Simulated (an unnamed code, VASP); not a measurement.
# BaTiO3: VASP beside the unnamed code

```xyz
5
Lattice="2.8172 1.6265 2.3083 -2.8172 1.6265 2.3083 0.0000 -3.2530 2.3083" Properties=species:S:1:pos:R:3 pbc="T T T"
Ba    0.0000    0.0000   -0.0163
Ti    0.0000    0.0000    3.3696
O     0.0000    1.6060    2.3890
O    -1.3909   -0.8030    2.3890
O     1.3909   -0.8030    2.3890
```

Alike in both runs: functional PBEsol; k mesh 6 × 6 × 6; no spin polarisation.

The unnamed code relaxed the structure, and its values are those at the end. VASP's run is a single point on that final structure, the one shown.

|  | VASP | unnamed code |
| --- | --- | --- |
| version | VASP 6.6.1 | unnamed code |
| potentials or method | VASP PAW PBE potentials, release 64 (Ba_sv, Ti_sv, O_h), cutoff 1340 eV | plane waves, PAW |
| occupations | gaussian, width 0.01 eV | fixed |
| valence electrons in the cell | 40 | 40 |

|  | VASP | unnamed code | unnamed code less VASP |
| --- | --- | --- | --- |
| pressure (GPa) | 1.7 | 0.0 | -1.71 |
| rms of the force components (eV/Å) | 0.016 | 0.001 | -0.0153 |

VASP's potentials were made for PBE, not for PBEsol.

Neither program's run includes spin-orbit coupling.
